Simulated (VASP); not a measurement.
Write the native input for VASP 6.6.1 that does the following.

```yaml
Task: single point
Functional: PBEsol
Potentials_or_basis: VASP PAW PBE potentials, release 64 (Li_sv, O)
Cutoff: 750 eV
k_mesh: 4 × 4 × 4
Occupations: fermi-dirac, width 0.05 eV
Spin: no spin polarisation
Dipole_correction: no
Further_INCAR_settings: ALGO = Normal; EDIFF = 1e-06; NBANDS = 21
```

The structure of Li2O lies in POSCAR:

```
Li2O
1.0
    3.0594842156      0.0000043225     -0.0026859649
    0.0000818920      4.2903968087     -0.0000367721
    0.0037260553      0.0001140023      4.2743193950
Li O
4 2
Direct
    0.1672089911      0.3120252338      0.6845084480
    0.6672092809      0.1894798712      0.1845147869
    0.1671864901      0.6894767724      0.3092321389
    0.6672282494      0.8120177485      0.8092315338
    0.6671981023      0.5007510900      0.4968723102
    0.1672200248      0.0007505669     -0.0031313295
```

One way to write it, as run:

INCAR

```
SYSTEM = Li2O
PREC = Accurate ; ENCUT = 750
EDIFF = 1E-6 ; ISMEAR = -1
SIGMA = 0.05 ; LREAL = .False.
LASPH = .True. ; NELM = 120
ALGO = Normal ; ISIF = 2
LWAVE = .False. ; LCHARG = .False.
GGA = PS ; NBANDS = 21
GGA_COMPAT = .False.
```

KPOINTS

```
regular mesh
0
Gamma
  4 4 4
  0 0 0
```

Potentials or basis: VASP PAW PBE potentials, release 64 (Li_sv, O).

Launch:

```bash
$ cat potpaw_PBE.64/Li_sv/POTCAR potpaw_PBE.64/O/POTCAR > POTCAR
$ mpirun -np 1 vasp_std > vasp.out
```

Results of the run:

The pressure is 0.1 GPa and the largest force is 0.006 eV/Å. The band gap on the k mesh is 3.49 eV, direct.

Caveat: the k points lie up to 0.51 Å⁻¹ apart; the PAW data sets were made with another functional, which shifts forces and pressure a little.

It took 64 s on 1 thread of Intel Xeon 6975P-C, with other jobs on the host, peak memory 0.22 GiB.
